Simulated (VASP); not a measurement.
**MgSe: single point with PBE**

MgSe:

```
CELL_PARAMETERS angstrom
0.00000 2.75548 2.75548
2.75548 0.00000 2.75548
2.75548 2.75548 0.00000
ATOMIC_POSITIONS crystal
Mg 0.50000 0.50000 0.50000
Se 0.00000 0.00000 0.00000
```

| Property | Result |
| --- | --- |
| Program | VASP 6.6.1 |
| Task | single point |
| Functional | PBE |
| Potentials or basis | VASP PAW PBE potentials, release 64 (Mg, Se) |
| Cutoff | 600 eV |
| k mesh | 6 × 6 × 6 |
| Occupations | gaussian, width 0.1 eV |
| Spin | no spin polarisation |

```json
{
 "Pressure": "-0.2 GPa",
 "Band gap on the k mesh": "1.74 eV, indirect (least direct gap 2.38 eV)"
}
```

Levels at points of the mesh, in eV from the valence-band top:
| k point | band 2 | band 3 | band 4 | band 5 | band 6 | band 7 |
| --- | --- | --- | --- | --- | --- | --- |
| (0.00, 0.00, 0.00) | 0.00 | 0.00 | 0.00 | 2.38 | 7.42 | 7.42 |
| (0.50, 0.00, 0.00) | -4.78 | -0.55 | -0.55 | 3.78 | 6.05 | 6.05 |
| (0.50, 0.50, 0.00) | -4.09 | -1.71 | -1.71 | 1.74 | 4.05 | 11.43 |

Run time: 7.9 s on 1 thread of Intel(R) Xeon(R) Platinum 8559C (Emerald Rapids) (shared host), peak memory 0.17 GiB.

A k mesh can miss the band edges. As with any semilocal functional, this PBE gap is likely too small.
